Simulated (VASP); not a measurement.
A run of VASP 6.6.1:

Contents of INCAR:

```
ALGO     = Normal         # electronic algorithm
EDIFF    = 1E-7           # SCF threshold, eV
ENCUT    = 520            # plane-wave cutoff, eV
GGA      = PS             # functional
ISIF     = 2              # what is computed and relaxed
ISMEAR   = -1             # smearing method
ISYM     = 0            
LASPH    = True           # aspherical terms in the spheres
LCHARG   = True           # write CHGCAR
LELF     = True           # ELF
LREAL    = Auto         
LVHAR    = True         
LWAVE    = False          # write WAVECAR
NBANDS   = 258            # bands
NELECT   = 440.0        
NELM     = 60             # most SCF steps
PREC     = Accurate       # precision mode
SIGMA    = 0.05           # smearing width, eV
```

The input KPOINTS:

```
Automatic mesh
0
Gamma
  1 1 1
  0.25 0.25 0.25
```

File POSCAR:

```
Na32F31
1.0
    9.2600000000      0.0000000000      0.0000000000
    0.0000000000      9.2600000000      0.0000000000
    0.0000000000      0.0000000000      9.2600000000
F Na
31 32
Direct
    0.2499540000      0.9999370000      0.0000380000
    0.2499760000      0.9999520000      0.5000130000
    0.2499350000      0.4999400000      0.0000220000
    0.7499590000      0.9999390000      0.0000100000
    0.7499500000      0.9999400000      0.5000210000
    0.7499580000      0.4999370000      0.0000100000
    0.7499490000      0.4999230000      0.5000130000
    0.0013020000      0.2512970000      0.0000160000
    0.0059030000      0.2559120000      0.5000230000
    0.0013130000      0.7485830000      0.0000160000
    0.0059380000      0.7439660000      0.5000210000
    0.4985800000      0.2512970000      0.0000360000
    0.4939570000      0.2559110000      0.5000360000
    0.4985990000      0.7485700000      0.0000380000
    0.4939990000      0.7439650000      0.5000310000
    0.0013090000      0.9999380000      0.2513810000
    0.0013380000      0.9999390000      0.7486540000
    0.0059010000      0.4999340000      0.2559680000
    0.0059560000      0.4999380000      0.7440160000
    0.4985940000      0.9999330000      0.2513820000
    0.4986010000      0.9999360000      0.7486680000
    0.4939740000      0.4999250000      0.2560120000
    0.4939900000      0.4999270000      0.7440630000
    0.2499220000      0.2559130000      0.2560030000
    0.2499570000      0.2559060000      0.7440670000
    0.2499440000      0.7439580000      0.2560110000
    0.2499830000      0.7439720000      0.7440650000
    0.7499350000      0.2512870000      0.2513800000
    0.7499430000      0.2513000000      0.7486560000
    0.7499570000      0.7485740000      0.2513810000
    0.7499630000      0.7485710000      0.7486540000
    0.9989030000      0.9999420000      0.0000280000
    0.9977180000      0.9999400000      0.5000170000
    0.9977100000      0.4999410000      0.0000530000
    0.9818650000      0.4999480000      0.4999870000
    0.5009960000      0.9999460000      0.0000310000
    0.5021820000      0.9999560000      0.5000250000
    0.5021900000      0.4999310000      0.0000020000
    0.5180340000      0.4999500000      0.5000630000
    0.2499380000      0.2476940000      0.0000290000
    0.2499210000      0.2318770000      0.5000400000
    0.2499490000      0.7521870000      0.0000390000
    0.2499670000      0.7680290000      0.5000460000
    0.7499420000      0.2488840000      0.0000250000
    0.7499370000      0.2477040000      0.5000200000
    0.7499610000      0.7509910000      0.0000280000
    0.7499420000      0.7521860000      0.5000170000
    0.2499480000      0.9999470000      0.2477940000
    0.2499680000      0.9999590000      0.7522660000
    0.2499500000      0.4999280000      0.2319420000
    0.2499570000      0.4999390000      0.7681050000
    0.7499500000      0.9999250000      0.2489770000
    0.7499610000      0.9999420000      0.7510660000
    0.7499070000      0.4999350000      0.2477800000
    0.7499880000      0.4999400000      0.7522520000
    0.9993030000      0.2493100000      0.2493930000
    0.9993220000      0.2493260000      0.7506620000
    0.9993210000      0.7505680000      0.2494000000
    0.9993400000      0.7505690000      0.7506580000
    0.5005570000      0.2493020000      0.2494190000
    0.5005850000      0.2493110000      0.7506550000
    0.5005670000      0.7505610000      0.2494000000
    0.5006000000      0.7505680000      0.7506670000
```

Potentials or basis: VASP PAW PBE potentials, release 64 (F, Na_pv).

Run with:

```bash
$ cat potpaw_PBE.64/F/POTCAR potpaw_PBE.64/Na_pv/POTCAR > POTCAR
$ mpirun -np 1 vasp_std > vasp.out
```

Hardware: 1 thread of Intel(R) Xeon(R) Platinum 8375C CPU @ 2.90GHz (Ice Lake), with other jobs on the host.

Task: How long does it take, and how much memory?

Result: It took 26 min on 1 thread of Intel(R) Xeon(R) Platinum 8375C CPU @ 2.90GHz (Ice Lake), with other jobs on the host, peak memory 0.97 GiB. Counts: scf iterations 22, k points 4.
